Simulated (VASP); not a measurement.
# Cl in VASP: single point with PBE

Aim: the single point of Cl with PBE.

Everything below comes from runs of VASP 6.6.1. Logs are shortened: lines on timing, memory, paths and dates and some standing lists are left out, and cuts for length are marked.

## 1. The cell of the first run

The cell holds a sublattice, 1 atom: a = 3.936 Å, b = 3.936 Å, c = 3.936 Å, α = 90.00°, β = 90.00°, γ = 90.00°.

## 2. Single point, PBE

Contents of INCAR:

```
SYSTEM = Cl
  ALGO = Normal
  EDIFF = 1E-6
  ENCUT = 400
  GGA = PE
  GGA_COMPAT = .FALSE.
  ISIF = 2
  ISMEAR = 0
  LASPH = .TRUE.
  LCHARG = .TRUE.
  LELF = .TRUE.
  LREAL = .FALSE.
  LVHAR = .TRUE.
  LWAVE = .FALSE.
  NBANDS = 10
  NELM = 120
  PREC = Accurate
  SIGMA = 0.1
```

Contents of KPOINTS:

```
k-points
0
G
  8 8 8
  0 0 0
```

Contents of POSCAR:

```
Cl
1.0
    3.9359705100      0.0000000000      0.0000000000
    0.0000000000      3.9359705100      0.0000000000
    0.0000000000      0.0000000000      3.9359705100
Cl
1
Direct
    0.5000000000      0.5000000000      0.5000000000
```

Potentials or basis: VASP PAW PBE potentials, release 64 (Cl).

On the command line:

```console
$ cat potpaw_PBE.64/Cl/POTCAR > POTCAR
$ mpirun -np 1 vasp_std > vasp.out
```

OUTCAR:

```text
SYSTEM = Cl
   EDIFF = 1E-6
   ENCUT = 400
   GGA = PE
   ISIF = 2
   ISMEAR = 0
   LASPH = .TRUE.
   LREAL = .FALSE.
   NELM = 120
   PREC = Accurate

 ion  position               nearest neighbor table
   1  0.500  0.500  0.500-

  LATTYP: Found a simple cubic cell.
 ALAT       =     3.9359705100

  Lattice vectors:

 A1 = (   3.9359705100,   0.0000000000,   0.0000000000)
 A2 = (   0.0000000000,   3.9359705100,   0.0000000000)
 A3 = (   0.0000000000,   0.0000000000,   3.9359705100)

Analysis of symmetry for initial positions (statically):
=====================================================================
 Subroutine PRICEL returns:
 Original cell was already a primitive cell.

 Routine SETGRP: Setting up the symmetry group for a
 simple cubic supercell.

 Subroutine GETGRP returns: Found 48 space group operations
 (whereof 48 operations were pure point group operations)
 out of a pool of 48 trial point group operations.

The static configuration has the point symmetry O_h .

Analysis of symmetry for dynamics (positions and initial velocities):
=====================================================================
 Subroutine PRICEL returns:
 Original cell was already a primitive cell.

 Routine SETGRP: Setting up the symmetry group for a
 simple cubic supercell.

 Subroutine GETGRP returns: Found 48 space group operations
 (whereof 48 operations were pure point group operations)
 out of a pool of 48 trial point group operations.

The dynamic configuration has the point symmetry O_h .

 Subroutine INISYM returns: Found 48 space group operations
 (whereof 48 operations are pure point group operations),
 and found     1 'primitive' translations

----------------------------------------------------------------------------------------

                                     Primitive cell

  volume of cell :      60.9755

  direct lattice vectors                    reciprocal lattice vectors
     3.935970510  0.000000000  0.000000000     0.254066944  0.000000000  0.000000000
     0.000000000  3.935970510  0.000000000     0.000000000  0.254066944  0.000000000
     0.000000000  0.000000000  3.935970510     0.000000000  0.000000000  0.254066944

  length of vectors
     3.935970510  3.935970510  3.935970510     0.254066944  0.254066944  0.254066944

  position of ions in fractional coordinates (direct lattice)
     0.500000000  0.500000000  0.500000000

  ion indices of the primitive-cell ions
   primitive index   ion index
                 1           1

----------------------------------------------------------------------------------------

 KPOINTS: k-points

Automatic generation of k-mesh.
 Grid dimensions read from file:
 generate k-points for:    8    8    8

 Generating k-lattice:

  Cartesian coordinates                     Fractional coordinates (reciprocal lattice)
     0.031758368  0.000000000  0.000000000     0.125000000  0.000000000  0.000000000
     0.000000000  0.031758368  0.000000000     0.000000000  0.125000000  0.000000000
     0.000000000  0.000000000  0.031758368     0.000000000  0.000000000  0.125000000

  Length of vectors
     0.031758368  0.031758368  0.031758368

  Shift w.r.t. Gamma in fractional coordinates (k-lattice)
     0.000000000  0.000000000  0.000000000

 Subroutine IBZKPT returns following result:
 ===========================================

 Found     35 irreducible k-points:

 Following reciprocal coordinates:
            Coordinates               Weight
  0.000000  0.000000  0.000000      1.000000
  0.125000  0.000000  0.000000      6.000000
  0.250000  0.000000  0.000000      6.000000
  0.375000  0.000000  0.000000      6.000000
  0.500000  0.000000  0.000000      3.000000
  0.125000  0.125000  0.000000     12.000000
[... 16 lines left out ...]
  0.375000  0.375000  0.125000     24.000000
  0.500000  0.375000  0.125000     24.000000
 [... further k-points ...]
   k-points           NKPTS =     35   k-points in BZ     NKDIM =     35   number of bands    NBANDS=     10
   number of dos      NEDOS =    301   number of ions     NIONS =      1
   total plane-waves  NPLWV =  21952
   dimension x,y,z NGX =    28 NGY =   28 NGZ =   28
   dimension x,y,z NGXF=    56 NGYF=   56 NGZF=   56
   ions per type =               1
   NGX,Y,Z   is equivalent  to a cutoff of  11.83, 11.83, 11.83 a.u.
   NGXF,Y,Z  is equivalent  to a cutoff of  23.65, 23.65, 23.65 a.u.
 SYSTEM =  Cl
   PREC   = accura    normal or accurate (medium, high low for compatibility)
   ISTART =      0    job   : 0-new  1-cont  2-samecut
   ICHARG =      2    charge: 1-file 2-atom 10-const
   ISPIN  =      1    spin polarized calculation?
   LNONCOLLINEAR =      F non collinear calculations
   LSORBIT =      F    spin-orbit coupling
   LASPH  =      T    aspherical Exc in radial PAW
   ENCUT  =  400.0 eV  29.40 Ry    5.42 a.u.   6.42  6.42  6.42*2*pi/ulx,y,z
   NELM   =    120;   NELMIN=  2; NELMDL= -5     # of ELM steps
   EDIFF  = 0.1E-05   stopping-criterion for ELM
   LREAL  =      F    real-space projection
   EDIFFG = 0.1E-04   stopping-criterion for IOM
   NSW    =      0    number of steps for IOM
   IBRION =     -1    ionic relax: 0-MD 1-quasi-New 2-CG
   NFREE  =      0    steps in history (QN), initial steepest desc. (CG)
   ISIF   =      2    stress and relaxation
   ISYM   =      2    0-nonsym 1-usesym 2-fastsym
   POTIM  = 0.5000    time-step for ionic-motion
   TEBEG  =    0.0;   TEEND  =   0.0 temperature during run
   PSTRESS=    0.0 pullay stress
   NELECT =       7.0000    total number of electrons
   NUPDOWN=      -1.0000    fix difference up-down
   EMIN   =  10.00;   EMAX   =-10.00  energy-range for DOS
   EFERMI =   0.00;   METHOD = LEGACY
   ISMEAR =     0;   SIGMA  =   0.10  broadening in eV -4-tet -1-fermi 0-gaus
   EFERMI_NEDOS =   21; number of points for ismear=-14 and -15
   IALGO  =     38    algorithm
   IMIX   =      4    mixing-type and parameters
     AMIX     =   0.40;   BMIX     =  1.00
     AMIX_MAG =   1.60;   BMIX_MAG =  1.00
  volume/ion in A,a.u.               =      60.98       411.48
  Fermi-wavevector in a.u.,A,eV,Ry     =   0.795651  1.503561  8.613300  0.633060
  Thomas-Fermi vector in A             =   1.902020
   LORBIT       =      0    0 simple, 1 ext, 2 COOP (PROOUT), +10 PAW based schemes
   GGA     = PE    functional components
   LHFCALC =     F    Hartree Fock is set to
   AEXX    =    0.0000 exact exchange contribution
   IVDW    =     0    specifies the selected vdW correction
   LEPSILON=     F    determine dielectric tensor
   LRPA    =     F    only Hartree local field effects (RPA)
 non-spin polarized calculation
 Gauss-broadening in eV      SIGMA  =   0.10
  energy-cutoff  :      400.00
  volume of cell :       60.98
 maximum number of plane-waves:      1141
 NGX is ok and might be reduce to    28
   NGX = 13   NGY = 13   NGZ = 13

 number of electron       6.9999997 magnetization

 Free energy of the ion-electron system (eV)
  ---------------------------------------------------
  ext. energy  EPLUGINS =         0.00000000
  ---------------------------------------------------
  free energy    TOTEN  =        -0.43079708 eV

  energy without entropy =       -0.38906808  energy(sigma->0) =       -0.40993258

 E-fermi :  -5.2894     XC(G=0):  -5.2207

 val. band max:       -5.2970949496   @ k =   0.5000   0.2500   0.1250
 cond. band min:      -5.2881060937   @ k =   0.1250   0.0000   0.0000
 fundamental gap:      0.0089888559
 Fermi energy:        -5.2894109466

 k-point     1 :       0.0000    0.0000    0.0000
  band No.  band energies     occupation
      1     -17.8575      2.00000
      2      -5.3001      1.11971
      3      -5.3001      1.11971
      4      -5.3001      1.11971
      5       1.6712      0.00000
      6       6.2249      0.00000
      7       6.2249      0.00000
      8      11.3143      0.00000
      9      11.3146      0.00000
     10      11.3181      0.00000

 k-point     2 :       0.1250    0.0000    0.0000
  band No.  band energies     occupation
      1     -17.8457      2.00000
      2      -5.4404      1.96731
      3      -5.2881      0.98528
      4      -5.2881      0.98528
      5       1.9060      0.00000
      6       6.3120      0.00000
      7       6.3211      0.00000
      8      10.3352      0.00000
      9      10.3352      0.00000
     10      10.9611      0.00000

 k-point     3 :       0.2500    0.0000    0.0000
  band No.  band energies     occupation
      1     -17.8169      2.00000
      2      -5.7540      2.00000
      3      -5.2591      0.66797
      4      -5.2591      0.66797
      5       2.5219      0.00000
      6       6.2170      0.00000
      7       6.5817      0.00000
      8       9.4126      0.00000
      9       9.4126      0.00000
     10      10.5865      0.00000

 k-point     4 :       0.3750    0.0000    0.0000
  band No.  band energies     occupation
      1     -17.7876      2.00000
      2      -6.0389      2.00000
      3      -5.2297      0.39810
      4      -5.2297      0.39810
      5       3.3650      0.00000
      6       5.5010      0.00000
      7       6.9006      0.00000
      8       8.8073      0.00000
      9       8.8073      0.00000
     10      11.4835      0.00000
[... 222 lines left out ...]
 k-point    22 :       0.5000    0.2500    0.1250
  band No.  band energies     occupation
      1     -17.7265      2.00000
      2      -6.0457      2.00000
      3      -5.6056      1.99999
      4      -5.2971      1.08653
      5       4.4642      0.00000
      6       5.2938      0.00000
      7       7.1465      0.00000
      8       7.7735      0.00000
      9       9.2632      0.00000
     10       9.5299      0.00000

 k-point    23 :       0.3750    0.3750    0.1250
  band No.  band energies     occupation
      1     -17.7108      2.00000
      2      -5.8978      2.00000
      3      -5.8711      2.00000
      4      -5.2798      0.89214
      5       4.2154      0.00000
      6       5.9620      0.00000
      7       6.9636      0.00000
      8       7.8054      0.00000
      9       9.1817      0.00000
     10       9.5259      0.00000

 k-point    24 :       0.5000    0.3750    0.1250
  band No.  band energies     occupation
      1     -17.6993      2.00000
      2      -5.9866      2.00000
      3      -5.8609      2.00000
      4      -5.2669      0.75005
      5       4.2435      0.00000
      6       6.0860      0.00000
      7       6.9413      0.00000
      8       7.5874      0.00000
      9       9.4882      0.00000
     10       9.5382      0.00000

 [... further k-points ...]

------------------------ aborting loop because EDIFF is reached ----------------------------------------

  FORCE on cell =-STRESS in cart. coord.  units (eV):
  Direction    XX          YY          ZZ          XY          YZ          ZX
  --------------------------------------------------------------------------------------
  -------------------------------------------------------------------------------------
  Total       -0.6796306     -0.6796306     -0.6796306      0.0000000     -0.0000000     -0.0000000
  in kB      -17.8578011    -17.8578011    -17.8578011      0.0000000     -0.0000000     -0.0000000
  external PRESSURE =     -17.8578011 kB  Pullay stress =       0.0000000 kB

 VOLUME and BASIS-vectors are now :
 -----------------------------------------------------------------------------
  energy-cutoff  :      400.00
  volume of cell :       60.98
      direct lattice vectors                 reciprocal lattice vectors
     3.935970510  0.000000000  0.000000000     0.254066944  0.000000000  0.000000000
     0.000000000  3.935970510  0.000000000     0.000000000  0.254066944  0.000000000
     0.000000000  0.000000000  3.935970510     0.000000000  0.000000000  0.254066944

 POSITION                                       TOTAL-FORCE (eV/Angst)
 -----------------------------------------------------------------------------------
      1.96799      1.96799      1.96799         0.000000      0.000000      0.000000
 -----------------------------------------------------------------------------------
    total drift:                                0.000000      0.000000      0.000000

  FREE ENERGIE OF THE ION-ELECTRON SYSTEM (eV)
  ---------------------------------------------------
  free  energy   TOTEN  =        -0.4307970822 eV

  energy  without entropy=       -0.3890680802  energy(sigma->0) =       -0.40993258
```

Run time: 8.3 s. Hardware: 1 thread of Intel Xeon 8259CL, shared host; peak memory 0.15 GiB.

Results:

```
Free energy            : -0.4308 eV
Pressure               : -1.8 GPa
Band gap on the k mesh : zero (an odd number of electrons rules out a gap without spin polarisation)
```

Caveat: an odd number of electrons without spin polarisation forces a metal; a magnetic or distorted state may lie lower.
